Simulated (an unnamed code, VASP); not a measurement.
## Yb3BP3 in VASP and in the unnamed code

```xyz
7
Lattice="5.4488 0.0000 0.0000 0.0000 5.4488 0.0000 0.0000 0.0000 5.4488" Properties=species:S:1:pos:R:3 pbc="T T T"
Yb    2.7244    2.7244    0.0000
Yb    0.0000    2.7244    2.7244
Yb    2.7244    0.0000    2.7244
B     2.7244    2.7244    2.7244
P     2.7244    0.0000    0.0000
P     0.0000    2.7244    0.0000
P     0.0000    0.0000    2.7244
```

Change from the starting cell: species swapped into the Ce3GaBr3 type (Pm-3m, No. 221).

Alike in both runs: functional PBE; k mesh 4 × 4 × 4; occupations gaussian, width 0.1 eV; no spin polarisation.

The unnamed code relaxed the structure, and its values are those at the end. VASP's run is a single point on that final structure, the one shown.

|  | VASP | unnamed code |
| --- | --- | --- |
| version | VASP 6.6.1 | unnamed code |
| potentials or method | VASP PAW PBE potentials, release 64 (Yb, B, P) | scalar-relativistic, plane waves, PAW |
| plane-wave cutoff (eV) | 520 | 420 |
| valence electrons in the cell | 90 | 90 |

```csv
,VASP,unnamed code,unnamed code less VASP
gap on the k mesh at the Fermi level (eV),none,none,-
pressure (GPa),-0.1,-0.1,-0.05
```

A gap of «none» marks a metal or a gap that the smearing closes. With one functional, cell and mesh, what is left measures potentials, basis and numerics.

Neither program's run includes spin-orbit coupling.

How long it took:

- unnamed code: 21 s of wall time on 1 thread of an Arm Neoverse V2, started by `dft run input.yaml --threads 1 --pin off --max-ram 2048MiB --backend cpu --events-out ev --progress --plain --runs-dir out`.

Each run was timed once on a host shared with other jobs, which can slow it. The unnamed code's time covers its whole relaxation, of 3 steps. The unnamed code was a development build. These times show the scale of the cost.
